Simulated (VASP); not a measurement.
# ZrB2 (P6/mmm) in VASP: settings compared

Aim: see how the results for ZrB2 move with the level of theory and the settings. Levels: PBEsol+D3(BJ), PBE+D4, revPBE. Tasks: relaxation of shape and atoms at fixed volume.

Everything below comes from runs of VASP 6.6.1. Logs are shortened: lines on timing, memory, paths and dates and some standing lists are left out, and cuts for length are marked.

### 1 The cell of the first run

It takes space group P6/mmm (No. 191, hexagonal). The conventional cell has a = 3.163 Å, b = 3.163 Å, c = 3.524 Å, α = 90.00°, β = 90.00°, γ = 120.00°. Within 3.3 Å of Zr (site symmetry 6/mmm) lie 12 B at 2.54 Å and 6 Zr at 3.16 Å. Within 2.4 Å of B (site symmetry -6m2) lie 3 B at 1.83 Å.

### 2 Relaxation of shape and atoms at fixed volume, PBEsol+D3(BJ)

Contents of INCAR:

```
PREC = Accurate
ENCUT = 600
EDIFF = 1E-7
ISMEAR = 0
SIGMA = 0.05
LREAL = False
LASPH = True
NELM = 80
ALGO = Normal
ISIF = 4
LWAVE = False
LCHARG = False
GGA = PS
IVDW = 12
IBRION = 2
NSW = 60
EDIFFG = -0.02
```

Contents of KPOINTS:

```
regular mesh
0
Gamma
  8 8 8
```

Contents of POSCAR:

```
ZrB2
1.0
    3.1632195451      0.0000000000      0.0000000000
   -1.5816097725      2.7394284838      0.0000000000
    0.0000000000      0.0000000000      3.5239748476
Zr B
1 2
Direct
    0.0000000000      0.0000000000      0.0000000000
    0.3333333333      0.6666666667      0.5000000000
    0.6666666667      0.3333333333      0.5000000000
```

Potentials or basis: VASP PAW PBE potentials, release 64 (Zr_sv, B).

On the command line:

```console
$ cat potpaw_PBE.64/Zr_sv/POTCAR potpaw_PBE.64/B/POTCAR > POTCAR
$ mpirun -np 1 vasp_std > vasp.out
```

OUTCAR:

```text
PREC = Accurate
   ENCUT = 600
   EDIFF = 1E-7
   ISMEAR = 0
   LREAL = False
   LASPH = True
   NELM = 80
   ISIF = 4
   GGA = PS
   IVDW = 12
   IBRION = 2
   NSW = 60
   EDIFFG = -0.02
 IVDW          = 12

 ion  position               nearest neighbor table
   1  0.000  0.000  0.000-   2 2.54   3 2.54   2 2.54   3 2.54   2 2.54   2 2.54   3 2.54   3 2.54
                             3 2.54   3 2.54   2 2.54   2 2.54
   2  0.333  0.667  0.500-   3 1.83   3 1.83   3 1.83   1 2.54   1 2.54   1 2.54   1 2.54   1 2.54
                             1 2.54
   3  0.667  0.333  0.500-   2 1.83   2 1.83   2 1.83   1 2.54   1 2.54   1 2.54   1 2.54   1 2.54
                             1 2.54

  LATTYP: Found a hexagonal cell.
 ALAT       =     3.1632195451
 C/A-ratio  =     1.1140468745

  Lattice vectors:

 A1 = (   3.1632195451,   0.0000000000,   0.0000000000)
 A2 = (  -1.5816097725,   2.7394284838,   0.0000000000)
 A3 = (   0.0000000000,   0.0000000000,   3.5239748476)

Analysis of symmetry for initial positions (statically):
=====================================================================
 Subroutine PRICEL returns:
 Original cell was already a primitive cell.

 Routine SETGRP: Setting up the symmetry group for a
 hexagonal supercell.

 Subroutine GETGRP returns: Found 24 space group operations
 (whereof 24 operations were pure point group operations)
 out of a pool of 24 trial point group operations.

The static configuration has the point symmetry D_6h.

Analysis of symmetry for dynamics (positions and initial velocities):
=====================================================================
 Subroutine PRICEL returns:
 Original cell was already a primitive cell.

 Routine SETGRP: Setting up the symmetry group for a
 hexagonal supercell.

 Subroutine GETGRP returns: Found 24 space group operations
 (whereof 24 operations were pure point group operations)
 out of a pool of 24 trial point group operations.

The dynamic configuration has the point symmetry D_6h.

 Subroutine INISYM returns: Found 24 space group operations
 (whereof 24 operations are pure point group operations),
 and found     1 'primitive' translations

----------------------------------------------------------------------------------------

                                     Primitive cell

  volume of cell :      30.5367

  direct lattice vectors                    reciprocal lattice vectors
     3.163219545  0.000000000  0.000000000     0.316133606  0.182519822  0.000000000
    -1.581609773  2.739428484  0.000000000     0.000000000  0.365039645  0.000000000
     0.000000000  0.000000000  3.523974848     0.000000000  0.000000000  0.283770470

  length of vectors
     3.163219545  3.163219545  3.523974848     0.365039645  0.365039645  0.283770470

  position of ions in fractional coordinates (direct lattice)
     0.000000000  0.000000000  0.000000000
     0.333333333  0.666666667  0.500000000
     0.666666667  0.333333333  0.500000000

  ion indices of the primitive-cell ions
   primitive index   ion index
                 1           1
                 2           2
                 3           3

----------------------------------------------------------------------------------------

 KPOINTS: regular mesh

Automatic generation of k-mesh.
 Grid dimensions read from file:
 generate k-points for:    8    8    8

 Generating k-lattice:

  Cartesian coordinates                     Fractional coordinates (reciprocal lattice)
     0.039516701  0.022814978  0.000000000     0.125000000  0.000000000  0.000000000
     0.000000000  0.045629956  0.000000000     0.000000000  0.125000000  0.000000000
     0.000000000  0.000000000  0.035471309     0.000000000  0.000000000  0.125000000

  Length of vectors
     0.045629956  0.045629956  0.035471309

  Shift w.r.t. Gamma in fractional coordinates (k-lattice)
     0.000000000  0.000000000  0.000000000

 Subroutine IBZKPT returns following result:
 ===========================================

 Found     50 irreducible k-points:

 Following reciprocal coordinates:
            Coordinates               Weight
  0.000000  0.000000  0.000000      1.000000
  0.125000  0.000000  0.000000      6.000000
  0.250000  0.000000  0.000000      6.000000
  0.375000  0.000000  0.000000      6.000000
  0.500000  0.000000  0.000000      3.000000
  0.125000  0.125000  0.000000      6.000000
[... 16 lines left out ...]
  0.250000  0.000000  0.250000     12.000000
  0.375000  0.000000  0.250000     12.000000
 [... further k-points ...]
   k-points           NKPTS =     50   k-points in BZ     NKDIM =     50   number of bands    NBANDS=     13
   number of dos      NEDOS =    301   number of ions     NIONS =      3
   total plane-waves  NPLWV =  21952
   dimension x,y,z NGX =    28 NGY =   28 NGZ =   28
   dimension x,y,z NGXF=    56 NGYF=   56 NGZF=   56
   ions per type =               1   2
   NGX,Y,Z   is equivalent  to a cutoff of  14.72, 14.72, 13.21 a.u.
   NGXF,Y,Z  is equivalent  to a cutoff of  29.43, 29.43, 26.42 a.u.
 SYSTEM =  unknown system
   PREC   = accura    normal or accurate (medium, high low for compatibility)
   ISTART =      0    job   : 0-new  1-cont  2-samecut
   ICHARG =      2    charge: 1-file 2-atom 10-const
   ISPIN  =      1    spin polarized calculation?
   LNONCOLLINEAR =      F non collinear calculations
   LSORBIT =      F    spin-orbit coupling
   LASPH  =      T    aspherical Exc in radial PAW
   ENCUT  =  600.0 eV  44.10 Ry    6.64 a.u.   6.32  6.32  7.04*2*pi/ulx,y,z
   NELM   =     80;   NELMIN=  2; NELMDL= -5     # of ELM steps
   EDIFF  = 0.1E-06   stopping-criterion for ELM
   LREAL  =      F    real-space projection
   EDIFFG = -.2E-01   stopping-criterion for IOM
   NSW    =     60    number of steps for IOM
   IBRION =      2    ionic relax: 0-MD 1-quasi-New 2-CG
   NFREE  =      1    steps in history (QN), initial steepest desc. (CG)
   ISIF   =      4    stress and relaxation
   ISYM   =      2    0-nonsym 1-usesym 2-fastsym
   POTIM  = 0.5000    time-step for ionic-motion
   TEBEG  =    0.0;   TEEND  =   0.0 temperature during run
   PSTRESS=    0.0 pullay stress
   NELECT =      18.0000    total number of electrons
   NUPDOWN=      -1.0000    fix difference up-down
   EMIN   =  10.00;   EMAX   =-10.00  energy-range for DOS
   EFERMI =   0.00;   METHOD = LEGACY
   ISMEAR =     0;   SIGMA  =   0.05  broadening in eV -4-tet -1-fermi 0-gaus
   EFERMI_NEDOS =   21; number of points for ismear=-14 and -15
   IALGO  =     38    algorithm
   IMIX   =      4    mixing-type and parameters
     AMIX     =   0.40;   BMIX     =  1.00
     AMIX_MAG =   1.60;   BMIX_MAG =  1.00
  volume/ion in A,a.u.               =      10.18        68.69
  Fermi-wavevector in a.u.,A,eV,Ry     =   1.372645  2.593923 25.635483  1.884155
  Thomas-Fermi vector in A             =   2.498234
   LORBIT       =      0    0 simple, 1 ext, 2 COOP (PROOUT), +10 PAW based schemes
   GGA     = PS    functional components
   LHFCALC =     F    Hartree Fock is set to
   AEXX    =    0.0000 exact exchange contribution
   IVDW    =    12    specifies the selected vdW correction
   LEPSILON=     F    determine dielectric tensor
   LRPA    =     F    only Hartree local field effects (RPA)
 conjugate gradient relaxation of ions
 non-spin polarized calculation
 Gauss-broadening in eV      SIGMA  =   0.05
  energy-cutoff  :      600.00
  volume of cell :       30.54
 maximum number of plane-waves:      1040
 NGX is ok and might be reduce to    28
   NGX = 13   NGY = 13   NGZ = 15

--------------------------------------- Ionic step        1  -------------------------------------------

 number of electron      18.0000000 magnetization

 Free energy of the ion-electron system (eV)
  ---------------------------------------------------
  ext. energy  EPLUGINS =         0.00000000
  ---------------------------------------------------
  free energy    TOTEN  =       -26.40008120 eV

  energy without entropy =      -26.39940311  energy(sigma->0) =      -26.39974216

------------------------ aborting loop because EDIFF is reached ----------------------------------------

 Edisp (eV)   -1.10116

 E8    (eV) :    -0.7381

  FORCE on cell =-STRESS in cart. coord.  units (eV):
  Direction    XX          YY          ZZ          XY          YZ          ZX
  --------------------------------------------------------------------------------------
  -------------------------------------------------------------------------------------
  Total      -1.44974    -1.44974    -1.71367    -0.00000    -0.00000     0.00000
  in kB     -76.06403   -76.06403   -89.91138    -0.00000    -0.00000     0.00000
  external pressure =      -80.68 kB  Pullay stress =        0.00 kB

 VOLUME and BASIS-vectors are now :
 -----------------------------------------------------------------------------
  energy-cutoff  :      600.00
  volume of cell :       30.54
      direct lattice vectors                 reciprocal lattice vectors
     3.163219545  0.000000000  0.000000000     0.316133606  0.182519822  0.000000000
    -1.581609773  2.739428484  0.000000000     0.000000000  0.365039645  0.000000000
     0.000000000  0.000000000  3.523974848     0.000000000  0.000000000  0.283770470

 POSITION                                       TOTAL-FORCE (eV/Angst)
 -----------------------------------------------------------------------------------
      0.00000      0.00000      0.00000         0.000000      0.000000      0.000000
     -0.00000      1.82629      1.76199        -0.000000     -0.000000      0.000000
      1.58161      0.91314      1.76199         0.000000      0.000000     -0.000000
 -----------------------------------------------------------------------------------
    total drift:                               -0.000000      0.000000      0.000000

  FREE ENERGIE OF THE ION-ELECTRON SYSTEM (eV)
  ---------------------------------------------------
  free  energy   TOTEN  =       -27.5012383753 eV

  energy  without entropy=      -27.5005602801  energy(sigma->0) =      -27.50089933

--------------------------------------- Ionic step        2  -------------------------------------------

 number of electron      18.0000000 magnetization

 Free energy of the ion-electron system (eV)
  ---------------------------------------------------
  ext. energy  EPLUGINS =         0.00000000
  ---------------------------------------------------
  free energy    TOTEN  =       -26.40040363 eV

  energy without entropy =      -26.39974661  energy(sigma->0) =      -26.40007512

 E-fermi :  10.4333     XC(G=0): -12.5704

 val. band max:       10.3305516533   @ k =   0.1250   0.0000   0.3750
 cond. band min:      10.4405721496   @ k =   0.1250   0.1250   0.2500
 fundamental gap:      0.1100204962
 Fermi energy:        10.4332982423

 k-point     1 :       0.0000    0.0000    0.0000
  band No.  band energies     occupation
      1     -37.9656      2.00000
      2     -16.2008      2.00000
      3     -15.6256      2.00000
      4     -15.6256      2.00000
      5      -2.2226      2.00000
      6       7.8355      2.00000
      7       7.8355      2.00000
      8       7.8820      2.00000
      9       8.2202      2.00000
     10      13.9274      0.00000
     11      13.9274      0.00000
     12      14.7772      0.00000
     13      14.7772      0.00000

 k-point     2 :       0.1250    0.0000    0.0000
  band No.  band energies     occupation
      1     -37.9483      2.00000
      2     -16.1750      2.00000
      3     -15.7766      2.00000
      4     -15.6584      2.00000
      5      -1.9108      2.00000
      6       6.9970      2.00000
      7       7.8415      2.00000
      8       7.8864      2.00000
      9       8.1579      2.00000
     10      13.3979      0.00000
     11      13.7384      0.00000
[... 339 lines left out ...]
 k-point    24 :       0.3750    0.0000    0.2500
  band No.  band energies     occupation
      1     -37.8539      2.00000
      2     -16.4249      2.00000
      3     -16.2140      2.00000
      4     -15.7938      2.00000
      5       0.4258      2.00000
      6       3.4128      2.00000
      7       6.7356      2.00000
      8       7.1616      2.00000
      9       8.0080      2.00000
     10      12.1788      0.00000
     11      13.9157      0.00000
     12      15.6493      0.00000
     13      15.7113      0.00000

 [... further k-points ...]

------------------------ aborting loop because EDIFF is reached ----------------------------------------

 Edisp (eV)   -1.10119

 E8    (eV) :    -0.7381

  FORCE on cell =-STRESS in cart. coord.  units (eV):
  Direction    XX          YY          ZZ          XY          YZ          ZX
  --------------------------------------------------------------------------------------
  -------------------------------------------------------------------------------------
  Total      -1.55388    -1.55388    -1.53838    -0.00000    -0.00000     0.00000
  in kB     -81.52782   -81.52782   -80.71474    -0.00000    -0.00000     0.00000
  external pressure =      -81.26 kB  Pullay stress =        0.00 kB

 VOLUME and BASIS-vectors are now :
 -----------------------------------------------------------------------------
  energy-cutoff  :      600.00
  volume of cell :       30.54
      direct lattice vectors                 reciprocal lattice vectors
     3.167700924 -0.000000000  0.000000000     0.315686368  0.182261610  0.000000000
    -1.583850462  2.743309471 -0.000000000     0.000000000  0.364523219  0.000000000
     0.000000000 -0.000000000  3.514011095     0.000000000  0.000000000  0.284575083

 POSITION                                       TOTAL-FORCE (eV/Angst)
 -----------------------------------------------------------------------------------
      0.00000     -0.00000      0.00000         0.000000      0.000000      0.000000
     -0.00000      1.82887      1.75701         0.000000     -0.000000      0.000000
      1.58385      0.91444      1.75701        -0.000000      0.000000     -0.000000
 -----------------------------------------------------------------------------------
    total drift:                               -0.000000      0.000000      0.000000

  FREE ENERGIE OF THE ION-ELECTRON SYSTEM (eV)
  ---------------------------------------------------
  free  energy   TOTEN  =       -27.5015915488 eV

  energy  without entropy=      -27.5009345295  energy(sigma->0) =      -27.50126304

 reached required accuracy - stopping structural energy minimisation
```

Run time: 74 s. Hardware: 1 thread of Intel Xeon 8259CL, shared host; peak memory 0.19 GiB.

Results:

```
Free energy                : -27.5016 eV
Energy gained by relaxing  : 0.1 meV/atom
Ionic steps                : 2
Pressure after relaxing    : -8.1 GPa
Band gap on the k mesh     : zero (bands 9 and 10 overlap by 0.58 eV)
Dispersion energy per atom : -0.367 eV
```

Step by step:
```tsv
step	energy change (eV)	largest force (eV/Å)	pressure (GPa)	volume (Å³)
1	0.0000	0.0000	-8.07	30.54
2	-0.0004	0.0000	-8.13	30.54
```

Final structure:
```
Zr B
1.0
     3.16770    0.00000    0.00000
    -1.58385    2.74331    0.00000
     0.00000    0.00000    3.51401
Zr B
1 2
Direct
  0.00000 0.00000 0.00000
  0.33333 0.66667 0.50000
  0.66667 0.33333 0.50000
```

Caveat: the PAW data sets were made with another functional, which shifts forces and pressure a little.

[end of part 1 of 2]

The gap in the log of VASP goes by the Fermi energy; the results here count the filled bands.